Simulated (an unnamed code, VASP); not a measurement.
**Fe: VASP beside the unnamed code**

```
CELL_PARAMETERS angstrom
2.55096 0.00000 0.00000
-1.27548 2.20920 0.00000
0.00000 0.00000 8.86969
ATOMIC_POSITIONS crystal
Fe 0.00000 0.00000 0.00000
Fe 0.00000 0.00000 0.50000
Fe 0.33333 0.66667 0.25000
Fe 0.66667 0.33333 0.75000
```

Alike in both runs: functional BLYP; k mesh 14 × 14 × 4; occupations fermi-dirac, width 0.05 eV; collinear spin.

The unnamed code relaxed the structure, and its values are those at the end. VASP's run is a single point on that final structure, the one shown.

|  | VASP | unnamed code |
| --- | --- | --- |
| version | VASP 6.6.1 | unnamed code |
| potentials or method | VASP PAW PBE potentials, release 64 (Fe) | plane waves (420 eV) with PAW, scalar-relativistic |
| plane-wave cutoff (eV) | 520 | 420 |
| valence electrons in the cell | 32 | 64 |

|  | VASP | unnamed code | unnamed code less VASP |
| --- | --- | --- | --- |
| pressure (GPa) | 0.1 | 0.0 | -0.11 |
| net moment per atom (μB) | 2.54 | 2.54 | +0.002 |
| size of the moment on the site where the two differ most (μB) | 2.54 | 2.58 | +0.041 |

VASP's potentials were made for PBE, not for BLYP. Site moments also hang on the region over which each program counts them. VASP's potentials hold 32 valence electrons a cell and the unnamed code's 64, so a difference there can come from the potentials and not from the codes.

How long it took:

|  | VASP | unnamed code |
| --- | --- | --- |
| wall time | not given | 49 s |
| run on | 1 core | 2 threads |
| processor | virtual AMD Turin | Intel Xeon 6975P-C (Granite Rapids) |
| launch command | `mpirun -np 1 vasp_std > vasp.out` | `dft run input.yaml --threads 2 --pin off --max-ram 5120MiB --backend cpu --events-out ev --progress --plain --runs-dir out` |

Each time is that of a single run on a host shared with other jobs, which can slow it. The unnamed code's time covers its whole relaxation, of 10 steps. The unnamed code was a development build.
